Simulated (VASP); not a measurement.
# ZrO2 (Fm-3m) in VASP: further runs

The runs below take ZrO2 through relaxation of cell and atoms, with PBEsol.

Everything below comes from runs of VASP 6.6.1. Logs are shortened: lines on timing, memory, paths and dates and some standing lists are left out, and cuts for length are marked.

## 1. The cell of the first run

It takes space group Fm-3m (No. 225, cubic). The conventional cell has a = 4.859 Å, b = 4.859 Å, c = 4.859 Å, α = 90.00°, β = 90.00°, γ = 90.00°. Within 2.8 Å of Zr (site symmetry m-3m) lie 8 O at 2.10 Å. O (site symmetry -43m) has 4 Zr at 2.10 Å and 6 O at 2.43 Å within 2.8 Å.

## 2. Relaxation of cell and atoms, PBEsol, target pressure 40 GPa, at which the enthalpy is minimised

Contents of INCAR:

```
PREC     = Accurate       # precision mode
ENCUT    = 600            # plane-wave cutoff, eV
EDIFF    = 1E-7           # SCF threshold, eV
ISMEAR   = 0              # smearing method
SIGMA    = 0.02           # smearing width, eV
LREAL    = False          # projectors in reciprocal space
LASPH    = True           # aspherical terms in the spheres
NELM     = 120            # most SCF steps
ALGO     = Normal         # electronic algorithm
ISIF     = 3              # what is computed and relaxed
LWAVE    = False          # write WAVECAR
LCHARG   = False          # write CHGCAR
GGA      = PS             # functional
IBRION   = 2              # ionic algorithm
NSW      = 70             # ionic steps
EDIFFG   = -0.008         # ionic threshold
PSTRESS  = 400.0        
GGA_COMPAT= False        
NELMIN   = 4
```

Contents of KPOINTS:

```
Automatic mesh
0
Gamma
  8 8 8
```

Contents of POSCAR:

```
ZrO2
1.0
    0.0000000000      2.4292642535      2.4292642535
    2.4292642535      0.0000000000      2.4292642535
    2.4292642535      2.4292642535      0.0000000000
Zr O
1 2
Direct
    0.0000000000      0.0000000000      0.0000000000
    0.2500000000      0.2500000000      0.2500000000
    0.7500000000      0.7500000000      0.7500000000
```

Potentials or basis: VASP PAW PBE potentials, release 64 (Zr_sv, O).

On the command line:

```bash
$ cat potpaw_PBE.64/Zr_sv/POTCAR potpaw_PBE.64/O/POTCAR > POTCAR
$ mpirun -np 1 vasp_std > vasp.out
```

OUTCAR:

```text
PREC = Accurate
   ENCUT = 600
   EDIFF = 1E-7
   ISMEAR = 0
   LREAL = False
   LASPH = True
   NELM = 120
   ISIF = 3
   GGA = PS
   IBRION = 2
   NSW = 70
   EDIFFG = -0.008
   PSTRESS = 400.0
   NELMIN = 4

 ion  position               nearest neighbor table
   1  0.000  0.000  0.000-   2 2.10   3 2.10   3 2.10   3 2.10   3 2.10   2 2.10   2 2.10   2 2.10

   2  0.250  0.250  0.250-   1 2.10   1 2.10   1 2.10   1 2.10
   3  0.750  0.750  0.750-   1 2.10   1 2.10   1 2.10   1 2.10

  LATTYP: Found a face centered cubic cell.
 ALAT       =     4.8585285070

  Lattice vectors:

 A1 = (   0.0000000000,   2.4292642535,   2.4292642535)
 A2 = (   2.4292642535,   0.0000000000,   2.4292642535)
 A3 = (   2.4292642535,   2.4292642535,   0.0000000000)

Analysis of symmetry for initial positions (statically):
=====================================================================
 Subroutine PRICEL returns:
 Original cell was already a primitive cell.

 Routine SETGRP: Setting up the symmetry group for a
 face centered cubic supercell.

 Subroutine GETGRP returns: Found 48 space group operations
 (whereof 48 operations were pure point group operations)
 out of a pool of 48 trial point group operations.

The static configuration has the point symmetry O_h .

Analysis of symmetry for dynamics (positions and initial velocities):
=====================================================================
 Subroutine PRICEL returns:
 Original cell was already a primitive cell.

 Routine SETGRP: Setting up the symmetry group for a
 face centered cubic supercell.

 Subroutine GETGRP returns: Found 48 space group operations
 (whereof 48 operations were pure point group operations)
 out of a pool of 48 trial point group operations.

The dynamic configuration has the point symmetry O_h .

 Subroutine INISYM returns: Found 48 space group operations
 (whereof 48 operations are pure point group operations),
 and found     1 'primitive' translations

----------------------------------------------------------------------------------------

                                     Primitive cell

  volume of cell :      28.6718

  direct lattice vectors                    reciprocal lattice vectors
     0.000000000  2.429264253  2.429264253    -0.205823635  0.205823635  0.205823635
     2.429264253  0.000000000  2.429264253     0.205823635 -0.205823635  0.205823635
     2.429264253  2.429264253  0.000000000     0.205823635  0.205823635 -0.205823635

  length of vectors
     3.435498454  3.435498454  3.435498454     0.356496994  0.356496994  0.356496994

  position of ions in fractional coordinates (direct lattice)
     0.000000000  0.000000000  0.000000000
     0.250000000  0.250000000  0.250000000
     0.750000000  0.750000000  0.750000000

  ion indices of the primitive-cell ions
   primitive index   ion index
                 1           1
                 2           2
                 3           3

----------------------------------------------------------------------------------------

 KPOINTS: Automatic mesh

Automatic generation of k-mesh.
 Grid dimensions read from file:
 generate k-points for:    8    8    8

 Generating k-lattice:

  Cartesian coordinates                     Fractional coordinates (reciprocal lattice)
    -0.025727954  0.025727954  0.025727954     0.125000000  0.000000000  0.000000000
     0.025727954 -0.025727954  0.025727954     0.000000000  0.125000000  0.000000000
     0.025727954  0.025727954 -0.025727954     0.000000000  0.000000000  0.125000000

  Length of vectors
     0.044562124  0.044562124  0.044562124

  Shift w.r.t. Gamma in fractional coordinates (k-lattice)
     0.000000000  0.000000000  0.000000000

 Subroutine IBZKPT returns following result:
 ===========================================

 Found     29 irreducible k-points:

 Following reciprocal coordinates:
            Coordinates               Weight
  0.000000  0.000000  0.000000      1.000000
  0.125000  0.000000  0.000000      8.000000
  0.250000  0.000000  0.000000      8.000000
[... 44 lines left out ...]
  Total        7.4424696      7.4424696      7.4424696      0.0000000      0.0000000      0.0000000
  in kB      415.8851178    415.8851178    415.8851178      0.0000000      0.0000000      0.0000000
  external PRESSURE =      15.8851178 kB  Pullay stress =     400.0000000 kB

 VOLUME and BASIS-vectors are now :
 -----------------------------------------------------------------------------
  energy-cutoff  :      600.00
  volume of cell :       28.67
      direct lattice vectors                 reciprocal lattice vectors
     0.000000000  2.429264253  2.429264253    -0.205823635  0.205823635  0.205823635
     2.429264253  0.000000000  2.429264253     0.205823635 -0.205823635  0.205823635
     2.429264253  2.429264253  0.000000000     0.205823635  0.205823635 -0.205823635
[... 48 lines left out ...]
  FREE ENERGIE OF THE ION-ELECTRON SYSTEM (eV)
  ---------------------------------------------------
  free  energy   TOTEN  =       -29.5672257841 eV

  energy  without entropy=      -29.5672257841  energy(sigma->0) =      -29.56722578

  enthalpy is  TOTEN    =       -22.3104109430 eV   P V=        7.2568148411

--------------------------------------- Ionic step        3  -------------------------------------------

 number of electron      24.0000003 magnetization

 Free energy of the ion-electron system (eV)
  ---------------------------------------------------
  ext. energy  EPLUGINS =         0.00000000
  ---------------------------------------------------
  free energy    TOTEN  =       -29.49977361 eV

  energy without entropy =      -29.49977361  energy(sigma->0) =      -29.49977361

 E-fermi :   8.8958     XC(G=0): -12.8036

 val. band max:        8.7108423987   @ k =   0.5000   0.5000   0.0000
 cond. band min:      12.3312100550   @ k =   0.0000   0.0000   0.0000
 fundamental gap:      3.6203676563
 Fermi energy:         8.8957617371

 k-point     1 :       0.0000    0.0000    0.0000
  band No.  band energies     occupation
      1     -38.6368      2.00000
      2     -16.5026      2.00000
      3     -16.5026      2.00000
      4     -16.5026      2.00000
      5     -10.0843      2.00000
      6      -6.9702      2.00000
[... 8 lines left out ...]
     15      16.0976      0.00000
     16      19.8588      0.00000
[... 419 lines left out ...]
 k-point    24 :      -0.3750    0.2500    0.1250
  band No.  band energies     occupation
      1     -38.5224      2.00000
      2     -17.5978      2.00000
      3     -17.0274      2.00000
      4     -16.7026      2.00000
      5      -8.3831      2.00000
      6      -7.3788      2.00000
[... 8 lines left out ...]
     15      16.1362      0.00000
     16      17.3108      0.00000

 [... further k-points ...]

------------------------ aborting loop because EDIFF is reached ----------------------------------------

  FORCE on cell =-STRESS in cart. coord.  units (eV):
  Direction    XX          YY          ZZ          XY          YZ          ZX
  --------------------------------------------------------------------------------------
  -------------------------------------------------------------------------------------
  Total        7.1851743      7.1851743      7.1851743      0.0000000      0.0000000     -0.0000000
  in kB      399.9652696    399.9652696    399.9652696      0.0000000      0.0000000     -0.0000000
  external PRESSURE =      -0.0347304 kB  Pullay stress =     400.0000000 kB

 VOLUME and BASIS-vectors are now :
 -----------------------------------------------------------------------------
  energy-cutoff  :      600.00
  volume of cell :       28.78
      direct lattice vectors                 reciprocal lattice vectors
     0.000000000  2.432382499  2.432382499    -0.205559775  0.205559775  0.205559775
     2.432382499  0.000000000  2.432382499     0.205559775 -0.205559775  0.205559775
     2.432382499  2.432382499 -0.000000000     0.205559775  0.205559775 -0.205559775

 POSITION                                       TOTAL-FORCE (eV/Angst)
 -----------------------------------------------------------------------------------
      0.00000      0.00000      0.00000         0.000000     -0.000000      0.000000
      1.21619      1.21619      1.21619         0.000000      0.000000      0.000000
      3.64857      3.64857      3.64857        -0.000000     -0.000000     -0.000000
 -----------------------------------------------------------------------------------
    total drift:                                0.000000      0.000000      0.000000

  FREE ENERGIE OF THE ION-ELECTRON SYSTEM (eV)
  ---------------------------------------------------
  free  energy   TOTEN  =       -29.4997736070 eV

  energy  without entropy=      -29.4997736070  energy(sigma->0) =      -29.49977361

  enthalpy is  TOTEN    =       -22.3139754374 eV   P V=        7.1857981696

 reached required accuracy - stopping structural energy minimisation
```

Run time: 96 s. Hardware: 1 thread of AMD EPYC 7R13, shared host; peak memory 0.17 GiB.

What came out:

```
Free energy                                                : -29.4998 eV
Relaxed volume                                             : 9.59 Å³/atom
Relaxed cell                                               : a = 3.440 Å, b = 3.440 Å, c = 3.440 Å, α = 60.00°, β = 60.00°, γ = 60.00°
Space group after relaxing (to 0.1 Å)                      : Fm-3m (No. 225)
Energy change on relaxing (the run minimises the enthalpy) : -9.4 meV/atom
Ionic steps                                                : 3
Pressure after relaxing                                    : 40.0 GPa
Band gap on the k mesh                                     : 3.62 eV (least direct gap 4.19 eV)
```

Step by step:
```tsv
step	energy change (eV)	largest force (eV/Å)	pressure (GPa)	volume (Å³)
1	0.0000	0.0000	41.59	28.67
2	-0.0956	0.0000	36.02	29.07
3	-0.0281	0.0000	40.00	28.78
```

Final structure:
```yaml
crystal:
  lattice:
    - [0.00000, 2.43238, 2.43238]
    - [2.43238, 0.00000, 2.43238]
    - [2.43238, 2.43238, 0.00000]
  atoms:
    - { symbol: Zr, position: [0.00000, 0.00000, 0.00000] }
    - { symbol: O, position: [0.25000, 0.25000, 0.25000] }
    - { symbol: O, position: [0.75000, 0.75000, 0.75000] }
```

Levels at points of the mesh, in eV from the valence-band top:
```
           k point  band 10  band 11  band 12  band 13  band 14  band 15
(0.00, 0.00, 0.00)    -0.59    -0.59    -0.59     3.62     3.62     7.39
(0.50, 0.00, 0.00)    -2.62    -1.75    -1.75     4.46     4.46     7.42
(0.50, 0.50, 0.00)    -1.73    -1.73     0.00     4.19     5.44     7.14
```

Caveat: the cell is relaxed towards a set pressure, so the run minimises the enthalpy, not the energy; the PAW data sets were made with another functional, which shifts forces and pressure a little. A k mesh can miss the band edges.

(Continued in part 2 of 2.)
